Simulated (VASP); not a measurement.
# As3Se2 in VASP: notebook, part 2 of 2

VASP 6.6.1.

## 3. Single point, PBE

This run uses another cell than the first one, of 25.37 Å³/atom.

INCAR reads:

```
SYSTEM = As3Se2
PREC = Accurate
ENCUT = 500
EDIFF = 1E-6
ISMEAR = 0
SIGMA = 0.2
LREAL = .FALSE.
LASPH = .TRUE.
NELM = 120
ALGO = Normal
ISIF = 2
LWAVE = .FALSE.
LCHARG = .FALSE.
GGA = PE
NBANDS = 22
GGA_COMPAT = .FALSE.
```

KPOINTS reads:

```
regular mesh
0
G
  5 5 2
  0 0 0
```

POSCAR reads:

```
As3Se2
1.0
    3.1808414492     -1.8363841898     -0.0010347902
    3.1808414492      1.8363841898     -0.0010347902
   -0.0292152695      0.0000000000     10.8600001906
As Se
3 2
Direct
    0.0000000000      0.0000000000      0.5000000000
    0.6663465388      0.6663465388      0.9371692308
    0.3336534612      0.3336534612      0.0628307692
    0.6659711755      0.6659711755      0.3553653124
    0.3340288245      0.3340288245      0.6446346876
```

Potentials or basis: VASP PAW PBE potentials, release 64 (As, Se).

On the command line:

```console
> cat potpaw_PBE.64/As/POTCAR potpaw_PBE.64/Se/POTCAR > POTCAR
> mpirun -np 1 vasp_std > vasp.out
```

OUTCAR:

```text
SYSTEM = As3Se2
   PREC = Accurate
   ENCUT = 500
   EDIFF = 1E-6
   ISMEAR = 0
   LREAL = .FALSE.
   LASPH = .TRUE.
   NELM = 120
   ISIF = 2
   GGA = PE

 ion  position               nearest neighbor table
   1  0.000  0.000  0.500-   4 2.64   5 2.64   4 2.64   4 2.64   5 2.64   5 2.64
   2  0.666  0.666  0.937-   3 2.52   3 2.52   3 2.52
   3  0.334  0.334  0.063-   2 2.52   2 2.52   2 2.52
   4  0.666  0.666  0.355-   1 2.64   1 2.64   1 2.64
   5  0.334  0.334  0.645-   1 2.64   1 2.64   1 2.64

  LATTYP: Found a base centered monoclinic cell.
 ALAT       =     6.3616832350
 B/A-ratio  =     0.5773265100
 C/A-ratio  =     1.7071015777
 COS(beta)  =    -0.0030154807

  Lattice vectors:

 A1 = (   3.1808414492,  -1.8363841898,  -0.0010347902)
 A2 = (   3.1808414492,   1.8363841898,  -0.0010347902)
 A3 = (  -0.0292152695,   0.0000000000,  10.8600001906)

Analysis of symmetry for initial positions (statically):
=====================================================================
 Subroutine PRICEL returns:
 Original cell was already a primitive cell.

[... 168 lines left out ...]
 E-fermi :   3.2002     XC(G=0):  -9.1351

 val. band max:        3.0459454735   @ k =   0.2000   0.2000   0.5000
 cond. band min:       3.2080041776   @ k =   0.0000   0.0000   0.5000
 fundamental gap:      0.1620587041
 Fermi energy:         3.2001656411

 k-point     1 :       0.0000    0.0000    0.0000
  band No.  band energies     occupation
      1     -11.9624      2.00000
      2     -10.4758      2.00000
      3      -9.8632      2.00000
      4      -5.2915      2.00000
      5      -4.2864      2.00000
      6       0.9472      2.00000
[... 439 lines left out ...]
     21       9.4781      0.00000
     22      10.6043      0.00000

------------------------ aborting loop because EDIFF is reached ----------------------------------------

  FORCE on cell =-STRESS in cart. coord.  units (eV):
  Direction    XX          YY          ZZ          XY          YZ          ZX
  --------------------------------------------------------------------------------------
  -------------------------------------------------------------------------------------
  Total        0.0580555      0.0597413      0.2546249      0.0000000      0.0000000      0.0061743
  in kB        0.7331434      0.7544321      3.2154851      0.0000000      0.0000000      0.0779716
  external PRESSURE =       1.5676869 kB  Pullay stress =       0.0000000 kB

 VOLUME and BASIS-vectors are now :
 -----------------------------------------------------------------------------
  energy-cutoff  :      500.00
  volume of cell :      126.87
      direct lattice vectors                 reciprocal lattice vectors
     3.180841449 -1.836384190 -0.001034790     0.157191248 -0.272274180  0.000422872
     3.180841449  1.836384190 -0.001034790     0.157191248  0.272274180  0.000422872
    -0.029215269  0.000000000 10.860000191     0.000029956  0.000000000  0.092081110

 POSITION                                       TOTAL-FORCE (eV/Angst)
 -----------------------------------------------------------------------------------
     -0.01461      0.00000      5.43000         0.000000     -0.000000      0.000000
      4.21171      0.00000     10.17628        -0.001544      0.000000     -0.048226
      2.12076      0.00000      0.68165         0.001544      0.000000      0.048226
      4.22632      0.00000      3.85789        -0.000392      0.000000     -0.025316
      2.10615      0.00000      7.00004         0.000392      0.000000      0.025316
 -----------------------------------------------------------------------------------
    total drift:                                0.000000      0.000000      0.000000

  FREE ENERGIE OF THE ION-ELECTRON SYSTEM (eV)
  ---------------------------------------------------
  free  energy   TOTEN  =       -21.0053525960 eV

  energy  without entropy=      -20.9726608027  energy(sigma->0) =      -20.98900670
```

stdout:

```text
POSCAR found type information on POSCAR AsSe
 POSCAR found :  2 types and       5 ions
 scaLAPACK will be used
 LDA part: xc-table for (Slater+PW92), standard interpolation
 POSCAR, INCAR and KPOINTS ok, starting setup
 FFT: planning ... GRIDC
 FFT: planning ... GRID_SOFT
 FFT: planning ... GRID
 WAVECAR not read
 entering main loop
```

Wall time 36 s (1 thread of Intel Xeon 8481C, shared host); peak memory 0.25 GiB.

Results:

```
Free energy            : -21.0054 eV
Pressure               : 0.2 GPa
Largest force          : 0.048 eV/Å
Band gap on the k mesh : zero (an odd number of electrons rules out a gap without spin polarisation)
```

Forces in eV/Å, atoms in the order of the input:
```
As   0.000  0.000  0.000
As  -0.002  0.000 -0.048
As   0.002  0.000  0.048
Se   0.000  0.000 -0.025
Se   0.000  0.000  0.025
```

Stress tensor (GPa, compression positive):
```
0.07 0.00 0.01
0.00 0.08 0.00
0.01 0.00 0.32
```

Levels at points of the mesh, in eV from the Fermi level:
| k point | band 10 | band 11 | band 12 | band 13 | band 14 | band 15 | band 16 | band 17 |
| --- | --- | --- | --- | --- | --- | --- | --- | --- |
| (0.00, 0.00, 0.00) | -0.66 | -0.66 | -0.49 | -0.49 | 0.71 | 1.25 | 1.98 | 2.37 |
| (0.00, 0.00, 0.50) | -0.62 | -0.56 | -0.53 | -0.53 | 0.01 | 1.54 | 1.98 | 2.38 |

Caveat: the k points lie up to 0.40 Å⁻¹ apart, too coarse for converged energies and pressures of a metal; this functional lacks dispersion, which binds layers or chains, so the pressure and a relaxed spacing across them are unreliable; an odd number of electrons without spin polarisation forces a metal; a magnetic or distorted state may lie lower.

## 4. Single point, PBE

This run uses another cell than the first one, of 25.28 Å³/atom.

INCAR reads:

```
SYSTEM = As3Se2
ALGO     = Normal         ! electronic algorithm
EDIFF    = 1E-6           ! SCF threshold, eV
ENCUT    = 500            ! plane-wave cutoff, eV
GGA      = PE             ! functional
GGA_COMPAT= .False.      
ISIF     = 2              ! what is computed and relaxed
ISMEAR   = 0              ! smearing method
LASPH    = .True.         ! aspherical terms in the spheres
LCHARG   = .True.         ! write CHGCAR
LELF     = .True.         ! ELF
LREAL    = .False.        ! projectors in reciprocal space
LVHAR    = .True.       
LWAVE    = .False.        ! write WAVECAR
NBANDS   = 22             ! bands
NELM     = 120            ! most SCF steps
PREC     = Accurate       ! precision mode
SIGMA    = 0.2            ! smearing width, eV
```

KPOINTS reads:

```
k-points
0
Gamma
  5 5 2
  0 0 0
```

POSCAR reads:

```
As3Se2
1.0
    3.6689427554      0.0000000000      0.0000000000
   -1.8344713777      3.1773976312      0.0000000000
    0.0000000000      0.0000000000     10.8423963898
As Se
3 2
Direct
    0.6666666667      0.3333333333      0.4369719717
    0.3333333333      0.6666666667      0.5630280283
    0.0000000000      0.0000000000      0.0000000000
    0.3333333333      0.6666666667      0.1448220971
    0.6666666667      0.3333333333      0.8551779029
```

Potentials or basis: VASP PAW PBE potentials, release 64 (As, Se).

On the command line:

```console
> cat potpaw_PBE.64/As/POTCAR potpaw_PBE.64/Se/POTCAR > POTCAR
> mpirun -np 1 vasp_std > vasp.out
```

OUTCAR:

```text
SYSTEM = As3Se2
   EDIFF = 1E-6
   ENCUT = 500
   GGA = PE
   ISIF = 2
   ISMEAR = 0
   LASPH = .True.
   LREAL = .False.
   NELM = 120
   PREC = Accurate

 ion  position               nearest neighbor table
   1  0.667  0.333  0.437-   2 2.52   2 2.52   2 2.52
   2  0.333  0.667  0.563-   1 2.52   1 2.52   1 2.52
   3  0.000  0.000  0.000-   4 2.64   5 2.64   4 2.64   5 2.64   5 2.64   4 2.64
   4  0.333  0.667  0.145-   3 2.64   3 2.64   3 2.64
   5  0.667  0.333  0.855-   3 2.64   3 2.64   3 2.64

  LATTYP: Found a hexagonal cell.
 ALAT       =     3.6689427554
 C/A-ratio  =     2.9551827632

  Lattice vectors:

 A1 = (   3.6689427554,   0.0000000000,   0.0000000000)
 A2 = (  -1.8344713777,   3.1773976312,   0.0000000000)
 A3 = (   0.0000000000,   0.0000000000,  10.8423963898)

Analysis of symmetry for initial positions (statically):
=====================================================================
 Subroutine PRICEL returns:
 Original cell was already a primitive cell.

 Routine SETGRP: Setting up the symmetry group for a
 hexagonal supercell.

 Subroutine GETGRP returns: Found 12 space group operations
 (whereof 12 operations were pure point group operations)
 out of a pool of 24 trial point group operations.

The static configuration has the point symmetry D_3d.

Analysis of symmetry for dynamics (positions and initial velocities):
=====================================================================
 Subroutine PRICEL returns:
 Original cell was already a primitive cell.

 Routine SETGRP: Setting up the symmetry group for a
 hexagonal supercell.

 Subroutine GETGRP returns: Found 12 space group operations
 (whereof 12 operations were pure point group operations)
 out of a pool of 24 trial point group operations.

The dynamic configuration has the point symmetry D_3d.
[... 106 lines left out ...]
   EFERMI_NEDOS =   21; number of points for ismear=-14 and -15
   IALGO  =     38    algorithm
   IMIX   =      4    mixing-type and parameters
     AMIX     =   0.40;   BMIX     =  1.00
     AMIX_MAG =   1.60;   BMIX_MAG =  1.00
  volume/ion in A,a.u.               =      25.28       170.59
  Fermi-wavevector in a.u.,A,eV,Ry     =   0.978626  1.849335 13.030424  0.957709
  Thomas-Fermi vector in A             =   2.109416
   LORBIT       =      0    0 simple, 1 ext, 2 COOP (PROOUT), +10 PAW based schemes
   GGA     = PE    functional components
   LHFCALC =     F    Hartree Fock is set to
   AEXX    =    0.0000 exact exchange contribution
   IVDW    =     0    specifies the selected vdW correction
   LEPSILON=     F    determine dielectric tensor
   LRPA    =     F    only Hartree local field effects (RPA)
 non-spin polarized calculation
 Gauss-broadening in eV      SIGMA  =   0.20
  energy-cutoff  :      500.00
  volume of cell :      126.40
 maximum number of plane-waves:      3243
 NGX is ok and might be reduce to    28
   NGX = 13   NGY = 13   NGZ = 39

 number of electron      27.0000002 magnetization

 Free energy of the ion-electron system (eV)
  ---------------------------------------------------
  ext. energy  EPLUGINS =         0.00000000
  ---------------------------------------------------
  free energy    TOTEN  =       -21.00495057 eV

  energy without entropy =      -20.97258376  energy(sigma->0) =      -20.98876717

 E-fermi :   3.2344     XC(G=0):  -9.1534

 val. band max:        3.0782131984   @ k =   0.2000  -0.0000   0.5000
 cond. band min:       3.2430119674   @ k =   0.0000   0.0000   0.5000
 fundamental gap:      0.1647987690
 Fermi energy:         3.2344019876

 k-point     1 :       0.0000    0.0000    0.0000
  band No.  band energies     occupation
      1     -11.9521      2.00000
      2     -10.4500      2.00000
      3      -9.8460      2.00000
      4      -5.2621      2.00000
      5      -4.2616      2.00000
      6       0.9723      2.00000
[... 239 lines left out ...]
     21       9.5080      0.00000
     22      10.6390      0.00000

------------------------ aborting loop because EDIFF is reached ----------------------------------------

  FORCE on cell =-STRESS in cart. coord.  units (eV):
  Direction    XX          YY          ZZ          XY          YZ          ZX
  --------------------------------------------------------------------------------------
  -------------------------------------------------------------------------------------
  Total        0.1839135      0.1839135      0.3110959      0.0000000      0.0000000     -0.0000000
  in kB        2.3312365      2.3312365      3.9433664      0.0000000      0.0000000     -0.0000000
  external PRESSURE =       2.8686131 kB  Pullay stress =       0.0000000 kB

 VOLUME and BASIS-vectors are now :
 -----------------------------------------------------------------------------
  energy-cutoff  :      500.00
  volume of cell :      126.40
      direct lattice vectors                 reciprocal lattice vectors
     3.668942755  0.000000000  0.000000000     0.272558082  0.157361482  0.000000000
    -1.834471378  3.177397631  0.000000000     0.000000000  0.314722964  0.000000000
     0.000000000  0.000000000 10.842396390     0.000000000  0.000000000  0.092230533

 POSITION                                       TOTAL-FORCE (eV/Angst)
 -----------------------------------------------------------------------------------
      1.83447      1.05913      4.73782         0.000000     -0.000000     -0.035955
     -0.00000      2.11827      6.10457        -0.000000     -0.000000      0.035955
      0.00000      0.00000      0.00000         0.000000      0.000000     -0.000000
     -0.00000      2.11827      1.57022        -0.000000      0.000000      0.038635
      1.83447      1.05913      9.27218         0.000000      0.000000     -0.038635
 -----------------------------------------------------------------------------------
    total drift:                                0.000000     -0.000000      0.000000

  FREE ENERGIE OF THE ION-ELECTRON SYSTEM (eV)
  ---------------------------------------------------
  free  energy   TOTEN  =       -21.0049505727 eV

  energy  without entropy=      -20.9725837645  energy(sigma->0) =      -20.98876717
```

OSZICAR:

```text
N       E                     dE             d eps       ncg     rms          rms(c)
DAV:   1     0.111142316866E+03    0.11114E+03   -0.10389E+04   440   0.977E+02
DAV:   2    -0.125890936888E+02   -0.12373E+03   -0.11971E+03   602   0.164E+02
DAV:   3    -0.210470477959E+02   -0.84580E+01   -0.83030E+01   548   0.438E+01
DAV:   4    -0.211429614095E+02   -0.95914E-01   -0.95820E-01   500   0.538E+00
DAV:   5    -0.211437728215E+02   -0.81141E-03   -0.81138E-03   578   0.504E-01    0.574E+00
DAV:   6    -0.210139306814E+02    0.12984E+00   -0.17497E-01   470   0.216E+00    0.358E+00
DAV:   7    -0.210045989571E+02    0.93317E-02   -0.12988E-01   506   0.154E+00    0.724E-01
DAV:   8    -0.210045162048E+02    0.82752E-04   -0.39217E-03   548   0.382E-01    0.173E-01
DAV:   9    -0.210048159642E+02   -0.29976E-03   -0.13922E-03   512   0.176E-01    0.598E-02
DAV:  10    -0.210049130416E+02   -0.97077E-04   -0.16356E-04   574   0.631E-02    0.262E-02
DAV:  11    -0.210049497987E+02   -0.36757E-04   -0.47908E-05   530   0.383E-02    0.641E-03
DAV:  12    -0.210049505727E+02   -0.77399E-06   -0.24162E-06   534   0.992E-03
   1 F= -.21004951E+02 E0= -.20988767E+02  d E =-.323668E-01
```

stdout:

```text
POSCAR found type information on POSCAR AsSe
 POSCAR found :  2 types and       5 ions
 scaLAPACK will be used
 LDA part: xc-table for (Slater+PW92), standard interpolation
 POSCAR, INCAR and KPOINTS ok, starting setup
 FFT: planning ... GRIDC
 FFT: planning ... GRID_SOFT
 FFT: planning ... GRID
 WAVECAR not read
 entering main loop
```

Wall time 28 s (1 thread of Intel Xeon 8481C, shared host); peak memory 0.24 GiB.

What came out:

* Free energy: -21.0050 eV
* Pressure: 0.3 GPa
* Largest force: 0.039 eV/Å
* Band gap on the k mesh: zero (an odd number of electrons rules out a gap without spin polarisation)

Forces in eV/Å, atoms in the order of the input:
```
As   0.000  0.000 -0.036
As   0.000  0.000  0.036
As   0.000  0.000  0.000
Se   0.000  0.000  0.039
Se   0.000  0.000 -0.039
```

Levels at points of the mesh, in eV from the Fermi level:
| k point | band 9 | band 10 | band 11 | band 12 | band 13 | band 14 | band 15 | band 16 | band 17 | band 18 |
| --- | --- | --- | --- | --- | --- | --- | --- | --- | --- | --- |
| (0.00, 0.00, 0.00) | -1.48 | -0.65 | -0.65 | -0.48 | -0.48 | 0.71 | 1.27 | 2.00 | 2.37 | 2.37 |
| (0.00, 0.00, 0.50) | -0.60 | -0.60 | -0.55 | -0.54 | -0.54 | 0.01 | 1.57 | 1.99 | 2.39 | 2.39 |

Caveat: the k points lie up to 0.40 Å⁻¹ apart, too coarse for converged energies and pressures of a metal; this functional lacks dispersion, which binds layers or chains, so the pressure and a relaxed spacing across them are unreliable; an odd number of electrons without spin polarisation forces a metal; a magnetic or distorted state may lie lower.

## 5. The runs side by side

| task | cell | gap on the mesh (eV) | pressure (GPa) | largest force (eV/Å) |
| --- | --- | --- | --- | --- |
| relaxation of cell and atoms | relaxed from a = 4.200, b = 4.200, c = 8.000 Å, angles 90.0, 90.0, 120.0°, 5 atoms, atomic positions A | none | -0.1 | 0.02 |
| single point | a = 3.673, b = 3.673, c = 10.860 Å, angles 90.1, 90.1, 60.0°, 5 atoms, atomic positions B | none | 0.2 | 0.05 |
| single point | a = 3.669, b = 3.669, c = 10.842 Å, angles 90.0, 90.0, 120.0°, 5 atoms, atomic positions C | none | 0.3 | 0.04 |

Alike in all rows: level PBE; potentials or basis VASP PAW PBE potentials, release 64 (As, Se); no spin polarisation; k mesh 5 × 5 × 2; cutoff (eV) 500; smearing gaussian 0.2 eV.

Caveats: all runs use coarse meshes; this functional lacks dispersion, which binds layers or chains, so the pressure and a relaxed spacing across them are unreliable; an odd number of electrons without spin polarisation forces a metal; a magnetic or distorted state may lie lower; a cell axis changed by over 15 % at a fixed basis, so the end point is rough (at least some runs).

Total energies depend on the potentials used, so only differences within one code and one set of settings carry meaning.

The gap in the log of VASP goes by the Fermi energy; the results here count the filled bands.